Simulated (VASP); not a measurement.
Sn:

```
Sn
1.0
     2.06701   -6.55698    0.00000
     2.06701    6.55698    0.00000
     0.00000    0.00000    5.47040
Sn
4
Direct
  0.09800 0.90200 0.91000
  0.59800 0.40200 0.59000
  0.90200 0.09800 0.09000
  0.40200 0.59800 0.41000
```

```yaml
Program: VASP 6.6.1
Task: relaxation of cell and atoms
Functional: PBEsol
Potentials_or_basis: VASP PAW PBE potentials, release 64 (Sn_d)
Cutoff: 500 eV
k_mesh: 4 × 4 × 4
Occupations: gaussian, width 0.1 eV
Spin: no spin polarisation
```

At the start: pressure 3.4 GPa; volume 37.07 Å³/atom.

Q: Where does the relaxation end?

A: Over 34 steps the energy falls by 564.4 meV/atom and the volume is 28.75 Å³/atom (-22.5 %); space group Cmce (No. 64, to 0.1 Å) before and after.

The path:
```
step  energy change (eV)  largest force (eV/Å)  pressure (GPa)  volume (Å³)
   1              0.0000                1.2159            3.42       148.28
   2             -0.2241                0.3997           -1.80       165.72
   3             -0.2660                0.3390           -0.60       160.17
   4             -0.3044                0.3764           -0.61       157.74
   5             -0.4330                0.5521           -0.58       150.53
   6             -0.7920                1.1632           -0.28       136.42
   7             -1.2288                1.9523            6.87       109.54
   8             -1.2328                1.9389            6.92       109.42
   9             -1.2441                1.8991            7.07       109.04
  10             -1.2637                1.8243            7.39       108.28
  11             -1.2922                1.6787            8.11       106.78
  12             -1.2880                1.2991           10.01       103.78
  13             -1.3006                1.4761            9.09       105.12
  14             -1.3283                1.4341            8.86       105.37
  15             -1.4076                1.3124            8.18       106.15
  16             -1.5484                1.0854            6.87       107.70
  17             -1.7635                0.7350            4.61       110.84
  18             -1.9856                0.3732            1.20       117.28
  19             -2.0195                0.2821           -0.06       120.44
  20             -2.0232                0.2505           -0.55       121.82
  21             -2.0313                0.2361           -0.53       121.69
  22             -2.0543                0.1860           -0.46       121.29
  23             -2.0911                0.1262           -0.33       120.46
  24             -2.1291                0.2733            0.27       118.66
  25             -2.0685                0.8765            2.66       114.55
  26             -2.1326                0.3423            0.51       118.09
  27             -2.1586                0.2966            0.01       118.83
  28             -2.2138                0.1197           -1.33       120.79
  29             -2.2290                0.1686           -0.82       118.67
  30             -2.2337                0.2115           -0.41       117.00
  31             -2.2503                0.1489           -0.04       115.55
  32             -2.2554                0.0867            0.42       114.03
  33             -2.2555                0.0936            0.36       114.23
  34             -2.2574                0.0330           -0.07       114.99
```

Final structure:
```cif
data_structure
_symmetry_space_group_name_H-M 'P 1'
_symmetry_Int_Tables_number 1
_cell_length_a 5.8963
_cell_length_b 5.8963
_cell_length_c 4.1691
_cell_angle_alpha 90.000
_cell_angle_beta 90.000
_cell_angle_gamma 127.503
_cell_volume 114.99
loop_
_atom_site_label
_atom_site_type_symbol
_atom_site_fract_x
_atom_site_fract_y
_atom_site_fract_z
_atom_site_occupancy
Sn1 Sn 0.14262 0.85738 0.95804 1
Sn2 Sn 0.64262 0.35738 0.54196 1
Sn3 Sn 0.85738 0.14262 0.04196 1
Sn4 Sn 0.35738 0.64262 0.45804 1
```

Caveat: the k points lie up to 0.38 Å⁻¹ apart in the final cell, too coarse for converged energies and pressures of a metal; the volume moved by over 15 % at a fixed basis, so the end points are rough; the PAW data sets were made with another functional, which shifts forces and pressure a little.

Cost: the PBEsol cell relaxation behind this (4 atoms in its input) took 21 min on 8 MPI ranks of Intel Xeon Platinum 8375C (Ice Lake). Command: `mpirun -np 8 vasp_std > vasp.out`. The host was shared with other jobs, which can slow a run.
